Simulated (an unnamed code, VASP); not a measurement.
## One calculation of SnPb2O3, two programs

File INCAR:

```
  ALGO = Normal
  EDIFF = 1E-7
  EDIFFG = -0.01
  ENCUT = 600
  GGA = PE
  IBRION = 2
  ISIF = 3
  ISMEAR = 0
  LASPH = True
  LCHARG = False
  LREAL = False
  LWAVE = False
  NELM = 100
  NSW = 100
  PREC = Accurate
  SIGMA = 0.02
```

The input KPOINTS:

```
k-points
0
Gamma
  8 8 4
```

Contents of POSCAR:

```
SnPb2O3
1.0
    3.7481846000      0.0000000000      0.0000000000
    0.0000000000      3.7481846000      0.0000000000
    0.0000000000      0.0000000000      9.2499895941
Sn Pb O
1 2 3
Direct
    0.0000000000      0.0000000000      0.4929088198
    0.5000000000      0.5000000000      0.8693149283
    0.0000000000      0.0000000000      0.1504454748
    0.5000000000      0.0000000000      0.0128963091
    0.0000000000      0.5000000000      0.0128963091
    0.5000000000      0.5000000000      0.4615371990
```

Input for the unnamed code:

```yaml
crystal:
  lattice:
    - [3.7481846, 0.0, 0.0]
    - [0.0, 3.7481846, 0.0]
    - [0.0, 0.0, 9.2499895941]
  atoms:
    - { symbol: Sn, position: [0.0, 0.0, 0.4929088198] }
    - { symbol: Pb, position: [0.5, 0.5, 0.8693149283] }
    - { symbol: Pb, position: [0.0, 0.0, 0.1504454748] }
    - { symbol: O, position: [0.5, 0.0, 0.0128963091] }
    - { symbol: O, position: [0.0, 0.5, 0.0128963091] }
    - { symbol: O, position: [0.5, 0.5, 0.461537199] }
basis:
  ecutwfc: 420
kpoints:
  mp_grid: { grid: [8, 8, 4] }
hamiltonian:
  xc: pbe
scf:
  occupations: { method: gaussian, width: 0.02 }
output:
  forces: true
  stress: true
  eigenvalues: true
  write_density: true
  write_potential: true
  elf: true
  volumetric_format: npy
relax:
  adjacent_minimum: "off"
  f_tol: 0.01
  max_steps: 80
  cell: { stress_tol: 0.05 }
```

Change from the starting cell: species swapped into the Zr2As3S type (P4mm, No. 99).

Alike in both runs: task relaxation of cell and atoms; functional PBE; k mesh 8 × 8 × 4; occupations gaussian, width 0.02 eV; no spin polarisation.

|  | VASP | unnamed code |
| --- | --- | --- |
| version | VASP 6.6.1 | unnamed code |
| potentials or method | VASP PAW PBE potentials, release 64 (Sn_d, Pb_d, O) | scalar-relativistic, plane waves, PAW |
| plane-wave cutoff (eV) | 600 | 420 |
| valence electrons in the cell | 60 | 60 |

|  | VASP | unnamed code | unnamed code less VASP |
| --- | --- | --- | --- |
| gap on the k mesh at the Fermi level, each at its own relaxed structure (eV) | 0.78 | 0.77 | -0.005 |
| relaxed volume (Å³/atom) | 22.31 | 22.51 | +0.199 |
| relaxed length of the cell vector where the two differ most in proportion (Å) | 9.536 | 9.623 | +0.0873 |

Spin-orbit coupling is off throughout.

Cost of the runs:

- unnamed code: 8.7 min of wall time on 1 thread of an Intel Xeon at 2.5 GHz (Skylake/Cascade Lake), started by `dft run input.yaml --threads 1 --pin off --max-ram 2560MiB --backend cpu --events-out ev --progress --plain --runs-dir out`.

Each time is that of a single run on a host shared with other jobs, which can slow it. The unnamed code's time covers its whole relaxation, of 13 steps. The unnamed code was a development build. These times show the scale of the cost.
